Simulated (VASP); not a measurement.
The system is Li3H2.

```
Li H
1.0
     3.62610    0.00000    0.00000
     0.00000    3.62610    0.00000
     0.00000    0.00000    3.62610
Li H
3 2
Cartesian
  1.8130 0.0000 0.0000
  0.0000 1.8130 0.0000
  0.0000 0.0000 1.8130
  1.8130 1.8130 1.8130
  0.0000 0.0000 0.0000
```

The cell was generated, and may not be a known phase.

```yaml
Program: VASP 6.6.1
Task: relaxation of cell and atoms
Functional: PBE
Potentials_or_basis: VASP PAW PBE potentials, release 64 (Li_sv, H)
Cutoff: 750 eV
k_mesh: 5 × 5 × 5
Occupations: gaussian, width 0.2 eV
Spin: no spin polarisation
```

At the start: pressure 4.4 GPa; volume 9.54 Å³/atom.

Problem. Where does the relaxation end?

Solution. Over 3 steps the energy falls by 17.8 meV/atom and the volume is 10.87 Å³/atom (+14.0 %); space group Pm-3m (No. 221, to 0.1 Å) before and after.

Step by step:
| step | energy change (eV) | largest force (eV/Å) | pressure (GPa) | volume (Å³) |
| --- | --- | --- | --- | --- |
| 1 | 0.0000 | 0.0000 | 4.36 | 47.68 |
| 2 | -0.0415 | 0.0000 | 3.02 | 49.49 |
| 3 | -0.0889 | 0.0000 | 0.29 | 54.34 |

Final structure:
```
Li H
1.0
     3.78766    0.00000    0.00000
     0.00000    3.78766    0.00000
     0.00000    0.00000    3.78766
Li H
3 2
Direct
  0.50000 0.00000 0.00000
  0.00000 0.50000 0.00000
  0.00000 0.00000 0.50000
  0.50000 0.50000 0.50000
  0.00000 0.00000 0.00000
```

Time and hardware: the PBE cell relaxation behind this (5 atoms in its input) took 21 s of wall time on one MPI rank of Intel Xeon 8481C. Command: `mpirun -np 1 vasp_std > vasp.out`. The host was shared with other jobs.
